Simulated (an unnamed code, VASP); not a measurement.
# Au: VASP beside the unnamed code

```
CELL_PARAMETERS angstrom
0.00000 0.00000 -4.78878
-4.29859 -2.48179 0.00000
0.00000 4.96358 0.00000
ATOMIC_POSITIONS crystal
Au 0.75000 0.66667 0.66667
Au 0.75000 0.00000 0.33333
Au 0.75000 0.33333 0.00000
Au 0.25000 0.33333 0.33333
Au 0.25000 0.66667 0.00000
Au 0.25000 0.00000 0.66667
```

Alike in both runs: functional PBEsol; k mesh 8 × 12 × 12; occupations gaussian, width 0.1 eV; no spin polarisation.

The unnamed code relaxed the structure, and its values are those at the end. VASP's run is a single point on that final structure, the one shown.

|  | VASP | unnamed code |
| --- | --- | --- |
| version | VASP 6.6.1 | unnamed code |
| potentials or method | VASP PAW PBE potentials, release 64 (Au) | scalar-relativistic, plane waves, PAW |
| plane-wave cutoff (eV) | 520 | 420 |
| valence electrons in the cell | 66 | 114 |

The unnamed code gave:

```
gap on the k mesh at the Fermi level (eV) : none
pressure (GPa)                            : 0.0
```

Q: Which values does VASP return?

A: gap on the k mesh at the Fermi level (eV): none; pressure (GPa): -0.3.

VASP's potentials were made for PBE, not for PBEsol. A gap of «none» marks a metal or a gap that the smearing closes. VASP's potentials hold 66 valence electrons a cell and the unnamed code's 114, so a difference there can come from the potentials and not from the codes.

Spin-orbit coupling is off throughout.

How long it took:

|  | VASP | unnamed code |
| --- | --- | --- |
| wall time | not given | 31 s |
| run on | 1 core | 1 thread |
| processor | Intel Xeon Platinum 8124M (Skylake/Cascade Lake) | Intel Xeon 6975P-C (Granite Rapids) |
| launch command | `mpirun -np 1 vasp_std > vasp.out` | `dft run input.yaml --threads 1 --pin off --max-ram 2560MiB --backend cpu --events-out ev --progress --plain --runs-dir out` |

Each time is that of a single run on a shared host, so it is rough. The unnamed code's time covers its whole relaxation, of 2 steps. The unnamed code was a development build. These times show the scale of the cost.
